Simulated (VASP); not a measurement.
Crystal: Ag.

```
CELL_PARAMETERS angstrom
0.00000 2.04310 2.04310
2.04310 0.00000 2.04310
2.04310 2.04310 0.00000
ATOMIC_POSITIONS crystal
Ag 0.00000 0.00000 0.00000
```

Base run:

* Program: VASP 6.6.1
* Functional: r2SCAN
* Potentials or basis: VASP PAW PBE potentials, release 64 (Ag)
* Cutoff: 550 eV
* k mesh: 15 × 15 × 15
* Occupations: fermi-dirac, width 0.03 eV
* Spin: no spin polarisation

Its results: band gap on the k mesh zero (an odd number of electrons rules out a gap without spin polarisation); pressure 1.5 GPa.

The run is repeated on the same cell with these changes: functional from r2SCAN to PBEsol; cutoff from 550 eV to 500 eV. What comes out?

Band gap on the k mesh zero (an odd number of electrons rules out a gap without spin polarisation); pressure -2.9 GPa.

Caveats: the PAW data sets were made with another functional, which shifts forces and pressure a little.

Wall time of the runs: PBEsol single point, 13 s; r2SCAN single point, 75 s. They ran on one MPI rank of Intel Xeon 8481C. Launch command: `mpirun -np 1 vasp_std > vasp.out`. The times give a sense of scale, and aren't a controlled comparison. The hosts were shared with other jobs.
